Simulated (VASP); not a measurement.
# Zr3S2 in VASP: a series of runs

The runs below take Zr3S2 through single point, with PBE.

Program: VASP 6.6.1. These are calculated values, not measurements. Logs are shortened: lines on timing, memory, paths and dates and some standing lists are left out, and cuts for length are marked.

## Step 1: The cell of the first run

The typed cell holds 5 atoms: a = 5.491 Å, b = 5.491 Å, c = 5.234 Å, α = 90.00°, β = 90.00°, γ = 120.00°.

The cell was generated, and may not be a known phase.

## Step 2: Single point, PBE

File INCAR:

```
PREC = Accurate
ENCUT = 500
EDIFF = 1E-6
ISMEAR = 0
SIGMA = 0.2
LREAL = False
LASPH = True
NELM = 120
ALGO = Normal
ISIF = 2
LWAVE = False
LCHARG = False
GGA = PE
NBANDS = 32
GGA_COMPAT = False
```

File KPOINTS:

```
regular mesh
0
Gamma
  4 4 3
```

File POSCAR:

```
Zr3S2
1.0
    5.4905939207     -0.0000000035      0.0000000000
   -2.7452969574      4.7549938189      0.0000000000
    0.0000000000      0.0000000000      5.2344977248
Zr S
3 2
Direct
    0.4999524507      0.0000000000      0.5000000000
    0.0000000000      0.4999524507      0.5000000000
    0.5000475493      0.5000475493      0.5000000000
    0.0000000000      0.0000000000      0.0000000000
    0.0000000000      0.0000000000      0.5000000000
```

Potentials or basis: VASP PAW PBE potentials, release 64 (Zr_sv, S).

Command:

```
cat potpaw_PBE.64/Zr_sv/POTCAR potpaw_PBE.64/S/POTCAR > POTCAR
mpirun -np 1 vasp_std > vasp.out
```

OUTCAR:

```text
PREC = Accurate
   ENCUT = 500
   EDIFF = 1E-6
   ISMEAR = 0
   LREAL = False
   LASPH = True
   NELM = 120
   ISIF = 2
   GGA = PE

 ion  position               nearest neighbor table
   1  0.500  0.000  0.500-   5 2.75   2 2.75   2 2.75   3 2.75   3 2.75   5 2.75
   2  0.000  0.500  0.500-   5 2.75   1 2.75   1 2.75   3 2.75   3 2.75   5 2.75
   3  0.500  0.500  0.500-   5 2.75   2 2.75   2 2.75   1 2.75   1 2.75   5 2.75
   4  0.000  0.000  0.000-   5 2.62   5 2.62
   5  0.000  0.000  0.500-   4 2.62   4 2.62   3 2.75   1 2.75   2 2.75   3 2.75   1 2.75   2 2.75

  LATTYP: Found a hexagonal cell.
 ALAT       =     5.4905939207
 C/A-ratio  =     0.9533572871

  Lattice vectors:

 A1 = (   5.4905939207,  -0.0000000035,   0.0000000000)
 A2 = (  -2.7452969574,   4.7549938189,   0.0000000000)
 A3 = (   0.0000000000,   0.0000000000,   5.2344977248)

Analysis of symmetry for initial positions (statically):
=====================================================================
 Subroutine PRICEL returns:
 Original cell was already a primitive cell.

 Routine SETGRP: Setting up the symmetry group for a
 hexagonal supercell.

 Subroutine GETGRP returns: Found 12 space group operations
 (whereof 12 operations were pure point group operations)
 out of a pool of 24 trial point group operations.

The static configuration has the point symmetry D_3h.

Analysis of symmetry for dynamics (positions and initial velocities):
=====================================================================
 Subroutine PRICEL returns:
 Original cell was already a primitive cell.

 Routine SETGRP: Setting up the symmetry group for a
 hexagonal supercell.

 Subroutine GETGRP returns: Found 12 space group operations
 (whereof 12 operations were pure point group operations)
 out of a pool of 24 trial point group operations.

The dynamic configuration has the point symmetry D_3h.

 Subroutine INISYM returns: Found 12 space group operations
 (whereof 12 operations are pure point group operations),
 and found     1 'primitive' translations

----------------------------------------------------------------------------------------

                                     Primitive cell

  volume of cell :     136.6609
[... 74 lines left out ...]
   LSORBIT =      F    spin-orbit coupling
   LASPH  =      T    aspherical Exc in radial PAW
   ENCUT  =  500.0 eV  36.75 Ry    6.06 a.u.  10.01 10.01  9.54*2*pi/ulx,y,z
   NELM   =    120;   NELMIN=  2; NELMDL= -5     # of ELM steps
   EDIFF  = 0.1E-05   stopping-criterion for ELM
   LREAL  =      F    real-space projection
   EDIFFG = 0.1E-04   stopping-criterion for IOM
   NSW    =      0    number of steps for IOM
   IBRION =     -1    ionic relax: 0-MD 1-quasi-New 2-CG
   NFREE  =      0    steps in history (QN), initial steepest desc. (CG)
   ISIF   =      2    stress and relaxation
   ISYM   =      2    0-nonsym 1-usesym 2-fastsym
   POTIM  = 0.5000    time-step for ionic-motion
   TEBEG  =    0.0;   TEEND  =   0.0 temperature during run
   PSTRESS=    0.0 pullay stress
   NELECT =      48.0000    total number of electrons
   NUPDOWN=      -1.0000    fix difference up-down
   EMIN   =  10.00;   EMAX   =-10.00  energy-range for DOS
   EFERMI =   0.00;   METHOD = LEGACY
   ISMEAR =     0;   SIGMA  =   0.20  broadening in eV -4-tet -1-fermi 0-gaus
   EFERMI_NEDOS =   21; number of points for ismear=-14 and -15
   IALGO  =     38    algorithm
   IMIX   =      4    mixing-type and parameters
     AMIX     =   0.40;   BMIX     =  1.00
     AMIX_MAG =   1.60;   BMIX_MAG =  1.00
  volume/ion in A,a.u.               =      27.33       184.45
  Fermi-wavevector in a.u.,A,eV,Ry     =   1.155067  2.182760 18.152615  1.334180
  Thomas-Fermi vector in A             =   2.291698
   LORBIT       =      0    0 simple, 1 ext, 2 COOP (PROOUT), +10 PAW based schemes
   GGA     = PE    functional components
   LHFCALC =     F    Hartree Fock is set to
   AEXX    =    0.0000 exact exchange contribution
   IVDW    =     0    specifies the selected vdW correction
   LEPSILON=     F    determine dielectric tensor
   LRPA    =     F    only Hartree local field effects (RPA)
 non-spin polarized calculation
 Gauss-broadening in eV      SIGMA  =   0.20
  energy-cutoff  :      500.00
  volume of cell :      136.66
 maximum number of plane-waves:      3494
   NGX = 21   NGY = 21   NGZ = 19

 number of electron      47.9999996 magnetization

 Free energy of the ion-electron system (eV)
  ---------------------------------------------------
  ext. energy  EPLUGINS =         0.00000000
  ---------------------------------------------------
  free energy    TOTEN  =       -30.85161814 eV

  energy without entropy =      -30.77281666  energy(sigma->0) =      -30.81221740

 E-fermi :   5.7839     XC(G=0):  -9.2104

 val. band max:        5.7158409506   @ k =   0.2500   0.2500   0.3333
 cond. band min:       5.8220349552   @ k =   0.5000   0.0000   0.0000
 fundamental gap:      0.1061940046
 Fermi energy:         5.7838995863

 k-point     1 :       0.0000    0.0000    0.0000
  band No.  band energies     occupation
      1     -43.5589      2.00000
      2     -43.1743      2.00000
      3     -43.1743      2.00000
      4     -22.7048      2.00000
      5     -22.0856      2.00000
      6     -22.0856      2.00000
[... 269 lines left out ...]
     31       7.7457      0.00000
     32       8.0210      0.00000

------------------------ aborting loop because EDIFF is reached ----------------------------------------

  FORCE on cell =-STRESS in cart. coord.  units (eV):
  Direction    XX          YY          ZZ          XY          YZ          ZX
  --------------------------------------------------------------------------------------
  -------------------------------------------------------------------------------------
  Total       -0.1690694     -0.1690694     -0.5984682      0.0000000      0.0000000      0.0000000
  in kB       -1.9821266     -1.9821266     -7.0162868      0.0000000      0.0000000      0.0000000
  external PRESSURE =      -3.6601800 kB  Pullay stress =       0.0000000 kB

 VOLUME and BASIS-vectors are now :
 -----------------------------------------------------------------------------
  energy-cutoff  :      500.00
  volume of cell :      136.66
      direct lattice vectors                 reciprocal lattice vectors
     5.490593921 -0.000000003  0.000000000     0.182129659  0.105152608  0.000000000
    -2.745296957  4.754993819  0.000000000     0.000000000  0.210305216  0.000000000
     0.000000000  0.000000000  5.234497725     0.000000000  0.000000000  0.191040297

 POSITION                                       TOTAL-FORCE (eV/Angst)
 -----------------------------------------------------------------------------------
      2.74504     -0.00000      2.61725         0.001805     -0.000000      0.000000
     -1.37252      2.37727      2.61725        -0.000903      0.001563     -0.000000
      1.37278      2.37772      2.61725        -0.000903     -0.001563     -0.000000
      0.00000      0.00000      0.00000        -0.000000     -0.000000     -0.000000
      0.00000      0.00000      2.61725        -0.000000     -0.000000     -0.000000
 -----------------------------------------------------------------------------------
    total drift:                                0.000000      0.000000     -0.000000

  FREE ENERGIE OF THE ION-ELECTRON SYSTEM (eV)
  ---------------------------------------------------
  free  energy   TOTEN  =       -30.8516181404 eV

  energy  without entropy=      -30.7728166629  energy(sigma->0) =      -30.81221740
```

OSZICAR:

```text
N       E                     dE             d eps       ncg     rms          rms(c)
DAV:   1     0.446361640587E+03    0.44636E+03   -0.23186E+04   512   0.134E+03
DAV:   2     0.607797834766E+01   -0.44028E+03   -0.42539E+03   616   0.386E+02
DAV:   3    -0.296422613785E+02   -0.35720E+02   -0.34544E+02   864   0.838E+01
DAV:   4    -0.321343181568E+02   -0.24921E+01   -0.24652E+01   768   0.207E+01
DAV:   5    -0.322695917253E+02   -0.13527E+00   -0.13495E+00   744   0.391E+00    0.221E+01
DAV:   6    -0.311321029066E+02    0.11375E+01   -0.20843E+00   632   0.763E+00    0.111E+01
DAV:   7    -0.309575887793E+02    0.17451E+00   -0.10564E+00   712   0.492E+00    0.424E+00
DAV:   8    -0.308470625604E+02    0.11053E+00   -0.30668E-01   744   0.272E+00    0.106E+00
DAV:   9    -0.308514074030E+02   -0.43448E-02   -0.43429E-02   696   0.100E+00    0.313E-01
DAV:  10    -0.308512038015E+02    0.20360E-03   -0.35205E-03   736   0.264E-01    0.170E-01
DAV:  11    -0.308515701582E+02   -0.36636E-03   -0.61345E-04   664   0.157E-01    0.650E-02
DAV:  12    -0.308516041570E+02   -0.33999E-04   -0.61671E-05   680   0.444E-02    0.224E-02
DAV:  13    -0.308516170744E+02   -0.12917E-04   -0.12785E-05   608   0.176E-02    0.584E-03
DAV:  14    -0.308516183517E+02   -0.12773E-05   -0.35487E-06   552   0.761E-03    0.235E-03
DAV:  15    -0.308516181404E+02    0.21130E-06   -0.23283E-07   416   0.257E-03
   1 F= -.30851618E+02 E0= -.30812217E+02  d E =-.788015E-01
```

stdout:

```text
POSCAR found type information on POSCAR ZrS
 POSCAR found :  2 types and       5 ions
 scaLAPACK will be used
 LDA part: xc-table for (Slater+PW92), standard interpolation
 POSCAR, INCAR and KPOINTS ok, starting setup
 FFT: planning ... GRIDC
 FFT: planning ... GRID_SOFT
 FFT: planning ... GRID
 WAVECAR not read
 entering main loop
```

It took 25 s on 1 thread of Intel Xeon 8481C, shared host; peak memory 0.23 GiB.

Results:

```
Free energy            : -30.8516 eV
Pressure               : -0.4 GPa
Band gap on the k mesh : zero (bands 24 and 25 overlap by 1.20 eV)
```

Caveat: the k points lie up to 0.40 Å⁻¹ apart, too coarse for converged energies and pressures of a metal.

## Step 3: Single point, PBE

This run uses another cell than the first one, of 20.97 Å³/atom.

File INCAR:

```
SYSTEM = Zr3S2
PREC     = Accurate       ! precision mode
ENCUT    = 500            ! plane-wave cutoff, eV
EDIFF    = 1E-6           ! SCF threshold, eV
ISMEAR   = 0              ! smearing method
SIGMA    = 0.2            ! smearing width, eV
LREAL    = .False.        ! projectors in reciprocal space
LASPH    = .True.         ! aspherical terms in the spheres
NELM     = 120            ! most SCF steps
ALGO     = Normal         ! electronic algorithm
ISIF     = 2              ! what is computed and relaxed
LWAVE    = .False.        ! write WAVECAR
LCHARG   = .False.        ! write CHGCAR
GGA      = PE             ! functional
NBANDS   = 32             ! bands
GGA_COMPAT= .False.
```

File KPOINTS:

```
regular mesh
0
Gamma
  4 4 4
  0 0 0
```

File POSCAR:

```
Zr3S2
1.0
    4.9866426961      0.0000000000      0.0000000000
   -2.4933213480      4.3185592544      0.0000000000
    0.0000000000      0.0000000000      4.8694202727
Zr S
3 2
Direct
    0.3333333333      0.6666666667      0.5000000000
    0.6666666667      0.3333333333      0.5000000000
    0.0000000000      0.0000000000      0.0000000000
    0.3333333333      0.6666666667      0.0000000000
    0.6666666667      0.3333333333      0.0000000000
```

Potentials or basis: VASP PAW PBE potentials, release 64 (Zr_sv, S).

Command:

```
cat potpaw_PBE.64/Zr_sv/POTCAR potpaw_PBE.64/S/POTCAR > POTCAR
mpirun -np 1 vasp_std > vasp.out
```

OUTCAR:

```text
SYSTEM = Zr3S2
   PREC = Accurate
   ENCUT = 500
   EDIFF = 1E-6
   ISMEAR = 0
   LREAL = .False.
   LASPH = .True.
   NELM = 120
   ISIF = 2
   GGA = PE

 ion  position               nearest neighbor table
   1  0.333  0.667  0.500-   4 2.43   4 2.43   2 2.88   2 2.88   2 2.88   3 3.77   3 3.77   3 3.77
                             3 3.77   3 3.77   3 3.77
   2  0.667  0.333  0.500-   5 2.43   5 2.43   1 2.88   1 2.88   1 2.88   3 3.77   3 3.77   3 3.77
                             3 3.77   3 3.77   3 3.77
   3  0.000  0.000  0.000-   4 2.88   5 2.88   4 2.88   5 2.88   5 2.88   4 2.88   1 3.77   2 3.77
[... 613 lines left out ...]
  -------------------------------------------------------------------------------------
  Total        0.0056815      0.0056815      0.0863384      0.0000000      0.0000000      0.0000000
  in kB        0.0868060      0.0868060      1.3191379      0.0000000      0.0000000      0.0000000
  external PRESSURE =       0.4975833 kB  Pullay stress =       0.0000000 kB

 VOLUME and BASIS-vectors are now :
 -----------------------------------------------------------------------------
  energy-cutoff  :      500.00
  volume of cell :      104.86
      direct lattice vectors                 reciprocal lattice vectors
     4.986642696  0.000000000  0.000000000     0.200535723  0.115779354  0.000000000
    -2.493321348  4.318559254  0.000000000     0.000000000  0.231558708  0.000000000
     0.000000000  0.000000000  4.869420273     0.000000000  0.000000000  0.205363256

 POSITION                                       TOTAL-FORCE (eV/Angst)
 -----------------------------------------------------------------------------------
     -0.00000      2.87904      2.43471        -0.000000      0.000000      0.000000
      2.49332      1.43952      2.43471         0.000000      0.000000      0.000000
      0.00000      0.00000      0.00000        -0.000000      0.000000      0.000000
     -0.00000      2.87904      0.00000        -0.000000     -0.000000      0.000000
      2.49332      1.43952      0.00000         0.000000      0.000000     -0.000000
 -----------------------------------------------------------------------------------
    total drift:                                0.000000     -0.000000     -0.000000

  FREE ENERGIE OF THE ION-ELECTRON SYSTEM (eV)
  ---------------------------------------------------
  free  energy   TOTEN  =       -36.4028372762 eV

  energy  without entropy=      -36.2921718246  energy(sigma->0) =      -36.34750455
```

OSZICAR:

```text
N       E                     dE             d eps       ncg     rms          rms(c)
DAV:   1     0.414788063186E+03    0.41479E+03   -0.24225E+04   768   0.141E+03
DAV:   2    -0.574341515788E+01   -0.42053E+03   -0.40467E+03   912   0.385E+02
DAV:   3    -0.371672232379E+02   -0.31424E+02   -0.30600E+02  1264   0.827E+01
DAV:   4    -0.390877116497E+02   -0.19205E+01   -0.19084E+01  1152   0.185E+01
DAV:   5    -0.391499214283E+02   -0.62210E-01   -0.62187E-01  1152   0.299E+00    0.225E+01
DAV:   6    -0.365252979687E+02    0.26246E+01   -0.89009E+00  1120   0.123E+01    0.111E+01
DAV:   7    -0.365627373137E+02   -0.37439E-01   -0.25499E+00  1080   0.608E+00    0.561E+00
DAV:   8    -0.364124477609E+02    0.15029E+00   -0.78167E-01  1040   0.436E+00    0.258E+00
DAV:   9    -0.364025159212E+02    0.99318E-02   -0.91076E-02   984   0.151E+00    0.402E-01
DAV:  10    -0.364029769869E+02   -0.46107E-03   -0.11686E-02  1056   0.490E-01    0.236E-01
DAV:  11    -0.364028723835E+02    0.10460E-03   -0.33170E-03  1032   0.310E-01    0.474E-02
DAV:  12    -0.364028398387E+02    0.32545E-04   -0.23918E-04  1024   0.811E-02    0.199E-02
DAV:  13    -0.364028366464E+02    0.31924E-05   -0.18460E-05  1120   0.218E-02    0.509E-03
DAV:  14    -0.364028372762E+02   -0.62982E-06   -0.14799E-06   752   0.551E-03
   1 F= -.36402837E+02 E0= -.36347505E+02  d E =-.110665E+00
```

stdout:

```text
POSCAR found type information on POSCAR ZrS
 POSCAR found :  2 types and       5 ions
 scaLAPACK will be used
 LDA part: xc-table for (Slater+PW92), standard interpolation
 POSCAR, INCAR and KPOINTS ok, starting setup
 FFT: planning ... GRIDC
 FFT: planning ... GRID_SOFT
 FFT: planning ... GRID
 WAVECAR not read
 entering main loop
```

It took 34 s on 1 thread of Intel Xeon 8481C, shared host; peak memory 0.21 GiB.

Results:

* Free energy: -36.4028 eV
* Pressure: 0.0 GPa
* Band gap on the k mesh: zero (bands 24 and 25 overlap by 1.28 eV)

Levels at points of the mesh, in eV from the Fermi level:
```csv
k point,band 19,band 20,band 21,band 22,band 23,band 24,band 25,band 26,band 27,band 28
"(0.00, 0.00, 0.00)",-2.22,-2.22,-1.76,-0.56,-0.56,0.02,0.02,1.09,1.09,1.13
"(0.50, 0.00, 0.00)",-2.22,-2.12,-1.74,-1.69,-0.29,-0.27,-0.26,-0.12,1.30,1.59
"(0.00, 0.00, 0.50)",-2.48,-2.48,-2.43,-0.80,-0.80,1.02,1.02,1.32,1.81,1.81
"(0.50, 0.00, 0.50)",-2.49,-2.37,-1.29,-1.12,-0.64,0.13,0.35,0.71,1.22,1.83
```

Caveat: the k points lie up to 0.36 Å⁻¹ apart, too coarse for converged energies and pressures of a metal.

The gap in the log of VASP goes by the Fermi energy; the results here count the filled bands.